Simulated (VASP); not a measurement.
GdP:

```
CELL_PARAMETERS angstrom
0.00000 2.86994 2.86994
2.86994 0.00000 2.86994
2.86994 2.86994 0.00000
ATOMIC_POSITIONS crystal
Gd 0.00000 0.00000 0.00000
P 0.50000 0.50000 0.50000
```

Base run:

| Property | Result |
| --- | --- |
| Program | VASP 6.6.1 |
| Functional | LDA |
| Potentials or basis | VASP PAW PBE potentials, release 64 (Gd, P) |
| Cutoff | 600 eV |
| k mesh | 7 × 7 × 7 |
| Occupations | fermi-dirac, width 0.1 eV |
| Spin | collinear spin, ferromagnetic start |
| Starting moments | [4.9, 0.0] μB |

Its results: pressure -5.5 GPa; net moment 6.97 μB per cell; site moments Gd +6.79; P -0.04 μB.

Q: The run is repeated on the same cell with these changes: k mesh from 7 × 7 × 7 to 2 × 2 × 2. What comes out?

A: Pressure -5.8 GPa; net moment 6.64 μB per cell; site moments Gd +6.68; P -0.16 μB.

Caveats: some runs use coarse meshes; the PAW data sets were made with another functional, which shifts forces and pressure a little; a cell with one magnetic atom can't hold antiferromagnetic order, which such compounds often take; the cell stands under tension (at least some runs).

Of two timed runs behind this (LDA single point; inputs of 2 atoms), the shorter took 56 s of wall time and the longer 92 s, on one MPI rank of Intel Xeon (Emerald Rapids) or Intel Xeon 8481C. Launch command: `mpirun -np 1 vasp_std > vasp.out`. The hosts were shared with other jobs, which can slow a run.
